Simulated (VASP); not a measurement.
Set up this calculation in VASP 6.6.1, as the native input.

* Task: single point
* Functional: LDA
* Potentials or basis: VASP PAW LDA potentials, release 64 (Nb_sv)
* Cutoff: 500 eV
* k mesh: 13 × 13 × 13
* Occupations: fermi-dirac, width 0.05 eV
* Spin: collinear spin
* Starting moments: [0.75] μB
* Fixed moment: 0.75 μB
* Dipole correction: no
* Further INCAR settings: ALGO = Normal; EDIFF = 1e-06; NBANDS = 16

The structure of Nb lies in POSCAR:

```
Nb
1.0
    0.0000000000      2.1150000000      2.1150000000
    2.1150000000      0.0000000000      2.1150000000
    2.1150000000      2.1150000000      0.0000000000
Nb
1
Direct
    0.0000000000      0.0000000000      0.0000000000
```

This isn't the form of Nb at room conditions, which is bcc.

One way to write it, as run:

INCAR

```
PREC     = Accurate       # precision mode
ENCUT    = 500            # plane-wave cutoff, eV
EDIFF    = 1E-6           # SCF threshold, eV
ISMEAR   = -1             # smearing method
SIGMA    = 0.05           # smearing width, eV
LREAL    = False          # projectors in reciprocal space
LASPH    = True           # aspherical terms in the spheres
NELM     = 200            # most SCF steps
ALGO     = Normal         # electronic algorithm
ISIF     = 2              # what is computed and relaxed
LWAVE    = False          # write WAVECAR
LCHARG   = False          # write CHGCAR
ISPIN    = 2              # spin polarisation
MAGMOM   = 0.75           # initial moments
LORBIT   = 11             # projections on sites
NUPDOWN  = 0.75           # fixed moment
LMAXMIX  = 4              # l up to which the mixer works
GGA      = CA             # functional
NBANDS   = 16             # bands
GGA_COMPAT= False
```

KPOINTS

```
Automatic mesh
0
Gamma
  13 13 13
```

Potentials or basis: VASP PAW LDA potentials, release 64 (Nb_sv).

Run with:

```console
$ cat potpaw_LDA.64/Nb_sv/POTCAR > POTCAR
$ mpirun -np 1 vasp_std > vasp.out
```

Results of the run:

```yaml
Pressure: -9.8 GPa
Net_moment: 0.75 μB per cell
Site_moments: Nb +0.49 μB
Valence_electrons_inside_the_program's_atomic_spheres: Nb 10.67
```

Caveat: the cell stands under tension; the total moment is fixed, so each spin has its own Fermi level and the state may be an excited one.

Run time: 23 s on 1 thread of Intel(R) Xeon(R) Processor (Emerald Rapids), on a shared host, peak memory 0.16 GiB.
